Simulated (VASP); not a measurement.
## Mn: single point with revPBE

Mn:

```
Mn
1.0
    -4.35366    4.35366    4.35366
     4.35366   -4.35366    4.35366
     4.35366    4.35366   -4.35366
Mn
29
Direct
  0.36903 0.00000 0.00000
  0.61180 0.32331 0.00000
  0.61180 0.00000 0.32331
  0.80452 0.62719 0.00000
  0.80452 0.00000 0.62719
  0.82267 0.19548 0.19548
  0.00000 0.36903 0.00000
  0.32331 0.61180 0.00000
  0.00000 0.61180 0.32331
  0.62719 0.80452 0.00000
  0.00000 0.80452 0.62719
  0.19548 0.82267 0.19548
  0.00000 0.00000 0.36903
  0.00000 0.32331 0.61180
  0.32331 0.00000 0.61180
  0.00000 0.62719 0.80452
  0.62719 0.00000 0.80452
  0.19548 0.19548 0.82267
  0.00000 0.00000 0.00000
  0.63097 0.63097 0.63097
  0.38820 0.38820 0.71151
  0.71151 0.38820 0.38820
  0.38820 0.71151 0.38820
  0.67669 0.67669 0.28849
  0.28849 0.67669 0.67669
  0.67669 0.28849 0.67669
  0.37281 0.37281 0.17733
  0.17733 0.37281 0.37281
  0.37281 0.17733 0.37281
```

```
Program             : VASP 6.6.1
Task                : single point
Functional          : revPBE
Potentials or basis : VASP PAW PBE potentials, release 64 (Mn_pv)
Cutoff              : 520 eV
k mesh              : 4 × 4 × 4
Occupations         : fermi-dirac, width 0.05 eV
Spin                : collinear spin, ferrimagnetic start
```

| Property | Result |
| --- | --- |
| Pressure | -8.5 GPa |
| Largest force | 0.475 eV/Å |
| Net moment | 0.00 μB per cell |
| Valence electrons inside the program's atomic spheres | Mn 11.69, 11.89, 12.00, 11.62 (each value once) |

Forces in eV/Å, atoms in the order of the input:
```
Mn   0.262 -0.262 -0.262
Mn  -0.063  0.063 -0.350
Mn  -0.063 -0.350  0.063
Mn   0.035 -0.035  0.473
Mn   0.035  0.473 -0.035
Mn  -0.473  0.035  0.035
Mn  -0.262  0.262 -0.262
Mn   0.063 -0.063 -0.350
Mn  -0.350 -0.063  0.063
Mn  -0.035  0.035  0.473
Mn   0.473  0.035 -0.035
Mn   0.035 -0.473  0.035
Mn  -0.262 -0.262  0.262
Mn  -0.350  0.063 -0.063
Mn   0.063 -0.350 -0.063
Mn   0.473 -0.035  0.035
Mn  -0.035  0.473  0.035
Mn   0.035  0.035 -0.473
Mn   0.000  0.000  0.000
Mn   0.262  0.262  0.262
Mn  -0.063 -0.063  0.350
Mn   0.350 -0.063 -0.063
Mn  -0.063  0.350 -0.063
Mn   0.063  0.063  0.350
Mn   0.350  0.063  0.063
Mn   0.063  0.350  0.063
Mn  -0.035 -0.035 -0.473
Mn  -0.473 -0.035 -0.035
Mn  -0.035 -0.473 -0.035
```

Levels at points of the mesh, in eV from the Fermi level:
Spin up:
```tsv
k point	band 186	band 187	band 188	band 189	band 190	band 191	band 192	band 193
(0.00, 0.00, 0.00)	-0.20	-0.20	-0.13	-0.13	-0.13	0.01	0.01	0.19
(0.50, 0.00, 0.00)	-0.14	-0.13	-0.10	-0.01	0.17	0.17	0.21	0.26
(0.50, 0.50, 0.50)	-0.05	-0.05	-0.05	0.01	0.01	0.01	0.24	0.24
```
Spin down:
```tsv
k point	band 185	band 186	band 187	band 188	band 189	band 190	band 191	band 192	band 193	band 194
(0.00, 0.00, 0.00)	-0.20	-0.20	-0.20	-0.13	-0.13	-0.13	0.01	0.01	0.19	0.19
(0.50, 0.00, 0.00)	-0.18	-0.14	-0.13	-0.10	-0.01	0.17	0.17	0.21	0.26	0.26
(0.50, 0.50, 0.50)	-0.23	-0.05	-0.05	-0.05	0.01	0.01	0.01	0.24	0.24	0.36
```

It took 11 min on 1 × NVIDIA H100 80GB with 1 thread of AMD EPYC 7R13 Processor (Zen 3), on a shared host, peak memory 1.9 GiB.

Caveat: the cell stands under tension; the moments typed at the start vanished in this run; the PAW data sets were made with another functional, which shifts forces and pressure a little.
